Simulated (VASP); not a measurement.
# Zr (Fd-3m) in VASP: single point with r2SCAN

Aim: the single point of Zr with r2SCAN.

Everything below comes from runs of VASP 6.6.1. Logs are shortened: lines on timing, memory, paths and dates and some standing lists are left out, and cuts for length are marked.

**1. The cell of the first run**

Symmetry: Fd-3m, No. 227, cubic system. The conventional cell has a = 6.162 Å, b = 6.162 Å, c = 6.162 Å, α = 90.00°, β = 90.00°, γ = 90.00°. Zr (site symmetry -43m) has 4 Zr at 2.67 Å within 3.5 Å.

This isn't the form of Zr at room conditions, which is hcp.

**2. Single point, r2SCAN**

POSCAR reads:

```
Zr
1.0
    0.0000000000      3.0812078526      3.0812078526
    3.0812078526      0.0000000000      3.0812078526
    3.0812078526      3.0812078526      0.0000000000
Zr
2
Direct
   -0.1250000000     -0.1250000000     -0.1250000000
    0.1250000000      0.1250000000      0.1250000000
```

INCAR.step1 reads:

```
ALGO = Normal ; EDIFF = 1E-5
ENCUT = 550 ; GGA = PE
GGA_COMPAT = F ; ISMEAR = -5
LASPH = T ; LCHARG = F
LREAL = F ; LWAVE = T
NBANDS = 19 ; NELM = 120
PREC = Accurate ; SIGMA = 0.1
```

INCAR.step2 reads:

```
ALGO = Normal ; EDIFF = 1E-6
ENCUT = 550 ; GGA_COMPAT = F
ISIF = 2 ; ISMEAR = -5
ISTART = 1 ; LASPH = T
LCHARG = T ; LELF = T
LMIXTAU = T ; LREAL = F
LVHAR = T ; LWAVE = F
METAGGA = R2SCAN ; NBANDS = 19
NELM = 120 ; PREC = Accurate
SIGMA = 0.1
```

KPOINTS reads:

```
k-points
0
Gamma
  9 9 9
```

Potentials or basis: VASP PAW PBE potentials, release 64 (Zr_sv).

Command:

```console
> cat potpaw_PBE.64/Zr_sv/POTCAR > POTCAR
> cp INCAR.step1 INCAR
> mpirun -np 1 vasp_std > vasp.out
> cp INCAR.step2 INCAR
> mpirun -np 1 vasp_std > vasp.out
```

OUTCAR:

```text
EDIFF = 1E-6
   ENCUT = 550
   ISIF = 2
   ISMEAR = -5
   ISTART = 1
   LASPH = T
   LREAL = F
   METAGGA = R2SCAN
   NELM = 120
   PREC = Accurate

 ion  position               nearest neighbor table
   1  0.875  0.875  0.875-   2 2.67   2 2.67   2 2.67   2 2.67
   2  0.125  0.125  0.125-   1 2.67   1 2.67   1 2.67   1 2.67

  LATTYP: Found a face centered cubic cell.
 ALAT       =     6.1624157052

  Lattice vectors:

 A1 = (   0.0000000000,   3.0812078526,   3.0812078526)
 A2 = (   3.0812078526,   0.0000000000,   3.0812078526)
 A3 = (   3.0812078526,   3.0812078526,   0.0000000000)

Analysis of symmetry for initial positions (statically):
=====================================================================
 Subroutine PRICEL returns:
 Original cell was already a primitive cell.

 Routine SETGRP: Setting up the symmetry group for a
 face centered cubic supercell.

 Subroutine GETGRP returns: Found 48 space group operations
 (whereof 12 operations were pure point group operations)
 out of a pool of 48 trial point group operations.

The static configuration has the point symmetry D_3d.
 The point group associated with its full space group is O_h .

Analysis of symmetry for dynamics (positions and initial velocities):
=====================================================================
 Subroutine PRICEL returns:
 Original cell was already a primitive cell.

 Routine SETGRP: Setting up the symmetry group for a
 face centered cubic supercell.

 Subroutine GETGRP returns: Found 48 space group operations
 (whereof 12 operations were pure point group operations)
 out of a pool of 48 trial point group operations.

The dynamic configuration has the point symmetry D_3d.
 The point group associated with its full space group is O_h .

 Subroutine INISYM returns: Found 48 space group operations
 (whereof 12 operations are pure point group operations),
 and found     1 'primitive' translations

----------------------------------------------------------------------------------------

                                     Primitive cell

  volume of cell :      58.5050

  direct lattice vectors                    reciprocal lattice vectors
     0.000000000  3.081207853  3.081207853    -0.162274025  0.162274025  0.162274025
     3.081207853  0.000000000  3.081207853     0.162274025 -0.162274025  0.162274025
     3.081207853  3.081207853  0.000000000     0.162274025  0.162274025 -0.162274025

  length of vectors
     4.357485934  4.357485934  4.357485934     0.281066856  0.281066856  0.281066856

[... 81 lines left out ...]
   NELM   =    120;   NELMIN=  2; NELMDL=  0     # of ELM steps
   EDIFF  = 0.1E-05   stopping-criterion for ELM
   LREAL  =      F    real-space projection
   EDIFFG = 0.1E-04   stopping-criterion for IOM
   NSW    =      0    number of steps for IOM
   IBRION =     -1    ionic relax: 0-MD 1-quasi-New 2-CG
   NFREE  =      0    steps in history (QN), initial steepest desc. (CG)
   ISIF   =      2    stress and relaxation
   ISYM   =      2    0-nonsym 1-usesym 2-fastsym
   POTIM  = 0.5000    time-step for ionic-motion
   TEBEG  =    0.0;   TEEND  =   0.0 temperature during run
   PSTRESS=    0.0 pullay stress
   NELECT =      24.0000    total number of electrons
   NUPDOWN=      -1.0000    fix difference up-down
   EMIN   =  10.00;   EMAX   =-10.00  energy-range for DOS
   EFERMI =   0.00;   METHOD = LEGACY
   ISMEAR =    -5;   SIGMA  =   0.10  broadening in eV -4-tet -1-fermi 0-gaus
   EFERMI_NEDOS =   21; number of points for ismear=-14 and -15
   IALGO  =     38    algorithm
   IMIX   =      4    mixing-type and parameters
     AMIX     =   0.40;   BMIX     =  1.00
     AMIX_MAG =   1.60;   BMIX_MAG =  1.00
  volume/ion in A,a.u.               =      29.25       197.41
  Fermi-wavevector in a.u.,A,eV,Ry     =   1.216413  2.298687 20.131992  1.479660
  Thomas-Fermi vector in A             =   2.351767
   LORBIT       =      0    0 simple, 1 ext, 2 COOP (PROOUT), +10 PAW based schemes
   METAGGA = R2SCAN    functional components
   LHFCALC =     F    Hartree Fock is set to
   AEXX    =    0.0000 exact exchange contribution
   IVDW    =     0    specifies the selected vdW correction
   LEPSILON=     F    determine dielectric tensor
   LRPA    =     F    only Hartree local field effects (RPA)
 non-spin polarized calculation
 Fermi weights with tetrahedron method with Bloechl corrections
  energy-cutoff  :      550.00
  volume of cell :       58.51
 maximum number of plane-waves:      1739
 NGX is ok and might be reduce to    36

 number of electron      24.0000000 magnetization

 Free energy of the ion-electron system (eV)
  ---------------------------------------------------
  ext. energy  EPLUGINS =         0.00000000
  ---------------------------------------------------
  free energy    TOTEN  =       -40.30703049 eV

  energy without entropy =      -40.30703049  energy(sigma->0) =      -40.30703049

 E-fermi :   6.1728     XC(G=0): -10.4712

 val. band max:        6.2433998501   @ k =   0.2222   0.2222   0.0000
 cond. band min:       6.0466068531   @ k =   0.4444   0.0000   0.0000
 fundamental gap:     -0.1967929970
 Fermi energy:         6.1728029021

 k-point     1 :       0.0000    0.0000    0.0000
  band No.  band energies     occupation
      1     -44.5545      2.00000
      2     -43.8327      2.00000
      3     -22.2624      2.00000
      4     -22.2624      2.00000
      5     -22.2624      2.00000
      6     -21.1067      2.00000
[... 505 lines left out ...]
      6     -21.5976      2.00000
[... 11 lines left out ...]
     18      10.4408      0.00000
     19      12.0378      0.00000

 [... further k-points ...]

------------------------ aborting loop because EDIFF is reached ----------------------------------------

  FORCE on cell =-STRESS in cart. coord.  units (eV):
  Direction    XX          YY          ZZ          XY          YZ          ZX
  --------------------------------------------------------------------------------------
  -------------------------------------------------------------------------------------
  Total        0.2984012      0.2984012      0.2984012      0.0000000      0.0000000     -0.0000000
  in kB        8.1718085      8.1718085      8.1718085      0.0000000      0.0000000     -0.0000000
  external PRESSURE =       8.1718085 kB  Pullay stress =       0.0000000 kB

 VOLUME and BASIS-vectors are now :
 -----------------------------------------------------------------------------
  energy-cutoff  :      550.00
  volume of cell :       58.51
      direct lattice vectors                 reciprocal lattice vectors
     0.000000000  3.081207853  3.081207853    -0.162274025  0.162274025  0.162274025
     3.081207853  0.000000000  3.081207853     0.162274025 -0.162274025  0.162274025
     3.081207853  3.081207853  0.000000000     0.162274025  0.162274025 -0.162274025

 POSITION                                       TOTAL-FORCE (eV/Angst)
 -----------------------------------------------------------------------------------
      5.39211      5.39211      5.39211         0.000000      0.000000      0.000000
      0.77030      0.77030      0.77030        -0.000000     -0.000000     -0.000000
 -----------------------------------------------------------------------------------
    total drift:                               -0.000000      0.000000      0.000000

  FREE ENERGIE OF THE ION-ELECTRON SYSTEM (eV)
  ---------------------------------------------------
  free  energy   TOTEN  =       -40.3070304935 eV

  energy  without entropy=      -40.3070304935  energy(sigma->0) =      -40.30703049
```

OSZICAR.step1:

```text
N       E                     dE             d eps       ncg     rms          rms(c)
DAV:   1     0.228709795502E+03    0.22871E+03   -0.13331E+04  1330   0.126E+03
DAV:   2     0.336049139964E+01   -0.22535E+03   -0.22180E+03  1594   0.358E+02
DAV:   3    -0.119135980358E+02   -0.15274E+02   -0.14861E+02  2415   0.680E+01
DAV:   4    -0.123877682815E+02   -0.47417E+00   -0.47463E+00  1634   0.118E+01
DAV:   5    -0.123999319526E+02   -0.12164E-01   -0.12151E-01  1872   0.148E+00    0.132E+01
DAV:   6    -0.121807554692E+02    0.21918E+00   -0.70516E-01  1528   0.496E+00    0.595E+00
DAV:   7    -0.121988403849E+02   -0.18085E-01   -0.25536E-01  2237   0.276E+00    0.152E+00
DAV:   8    -0.122045348224E+02   -0.56944E-02   -0.41862E-02  1709   0.154E+00    0.119E-01
DAV:   9    -0.122041655593E+02    0.36926E-03   -0.36846E-03  1579   0.374E-01    0.801E-02
DAV:  10    -0.122041792017E+02   -0.13642E-04   -0.15046E-04  1751   0.110E-01    0.110E-02
DAV:  11    -0.122041765266E+02    0.26751E-05   -0.72740E-06   914   0.166E-02
   1 F= -.12204177E+02 E0= -.12204177E+02  d E =0.000000E+00
```

Wall time 4 min (1 thread of Intel Xeon 8481C, shared host); peak memory 0.23 GiB.

What came out:

```
Free energy            : -40.3070 eV
Pressure               : 0.8 GPa
Band gap on the k mesh : zero (bands 12 and 13 overlap by 0.21 eV)
```

Caveat: the PAW data sets were made with another functional, which shifts forces and pressure a little; tetrahedron occupations give inexact forces and stress in metals.
